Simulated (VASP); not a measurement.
Write the native input for VASP 6.6.1 that does the following.

```
Task                   : relaxation of cell and atoms
Functional             : PBE
Dispersion             : D4
Potentials or basis    : VASP PAW PBE potentials, release 64 (Ca_sv, F)
Cutoff                 : 600 eV
k mesh                 : 6 × 6 × 6
Occupations            : gaussian, width 0.01 eV
Spin                   : no spin polarisation
Dipole correction      : no
Further INCAR settings : ALGO = Normal; EDIFF = 1e-07; IBRION = 2; EDIFFG = -0.02; NSW = 80; ISIF = 3
```

The structure of CaF2 lies in POSCAR:

```
CaF2
1.0
    0.0000000000      2.7310000000      2.7310000000
    2.7310000000      0.0000000000      2.7310000000
    2.7310000000      2.7310000000      0.0000000000
Ca F
1 2
Direct
    0.0000000000      0.0000000000      0.0000000000
    0.2500000000      0.2500000000      0.2500000000
    0.7500000000      0.7500000000      0.7500000000
```

The input as run:

INCAR

```
SYSTEM = CaF2
ALGO = Normal
EDIFF = 1E-7
EDIFFG = -0.02
ENCUT = 600
GGA = PE
GGA_COMPAT = .FALSE.
IBRION = 2
ISIF = 3
ISMEAR = 0
IVDW = 13
LASPH = .TRUE.
LCHARG = .FALSE.
LREAL = .FALSE.
LWAVE = .FALSE.
NELM = 120
NELMIN = 4
NSW = 80
PREC = Accurate
SIGMA = 0.01
```

KPOINTS

```
k-points
0
G
  6 6 6
  0 0 0
```

Potentials or basis: VASP PAW PBE potentials, release 64 (Ca_sv, F).

Command:

```console
$ cat potpaw_PBE.64/Ca_sv/POTCAR potpaw_PBE.64/F/POTCAR > POTCAR
$ mpirun -np 1 vasp_std > vasp.out
```

Results of the run:

The relaxed volume is 13.76 Å³/atom. The relaxed cell is a = 3.879 Å, b = 3.879 Å, c = 3.879 Å, α = 60.00°, β = 60.00°, γ = 60.00°. The space group after relaxing (to 0.1 Å) is Fm-3m (No. 225) and the energy gained by relaxing is 0.6 meV/atom. The ionic steps are 2. The pressure after relaxing is 0.0 GPa. The band gap on the k mesh is 7.20 eV (least direct gap 7.46 eV). The dispersion energy per atom is -0.101 eV.

It took 28 s on 1 thread of AMD EPYC 7R43 64-Core Processor (Zen 3), on a shared host, peak memory 0.16 GiB.
